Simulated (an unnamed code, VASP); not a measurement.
**Zr3TiN4: VASP beside the unnamed code**

```
Zr Ti N
1.0
     3.20393    0.00000    0.00000
     0.00000    3.20393    0.00000
     0.00000    0.00000    9.03306
Zr Ti N
3 1 4
Cartesian
  0.0000 0.0000 6.6992
  0.0000 0.0000 2.3338
  1.6020 1.6020 0.0000
  1.6020 1.6020 4.5165
  0.0000 0.0000 4.5165
  1.6020 1.6020 2.3238
  0.0000 0.0000 0.0000
  1.6020 1.6020 6.7093
```

Alike in both runs: functional PBE; k mesh 12 × 12 × 4; occupations gaussian, width 0.1 eV; no spin polarisation.

The unnamed code relaxed the structure, and its values are those at the end. VASP's run is a single point on that final structure, the one shown.

```csv
,VASP,unnamed code
version,VASP 6.6.1,unnamed code
potentials or method,"VASP PAW PBE potentials, release 64 (Zr_sv, Ti_sv, N), cutoff 520 eV","scalar-relativistic, plane waves, PAW"
valence electrons in the cell,68,68
```

```csv
,VASP,unnamed code,unnamed code less VASP
gap on the k mesh at the Fermi level (eV),none,none,-
pressure (GPa),0.3,0.0,-0.26
```

A gap of «none» marks a metal or a gap that the smearing closes.

Cost of the runs:

|  | VASP | unnamed code |
| --- | --- | --- |
| wall time | not given | 49 s |
| run on | 1 core | 1 thread |
| processor | AMD EPYC 7R43 (Zen 3) | Intel Xeon Gold 6455B (Sapphire Rapids) |
| launch command | `mpirun -np 1 vasp_std > vasp.out` | `dft run input.yaml --threads 1 --pin off --max-ram 2560MiB --backend cpu --events-out ev --progress --plain --runs-dir out` |

Each time is that of a single run on a host shared with other jobs, which can slow it. The unnamed code's time covers its whole relaxation, of 4 steps. The unnamed code was a development build. These times show the scale of the cost.
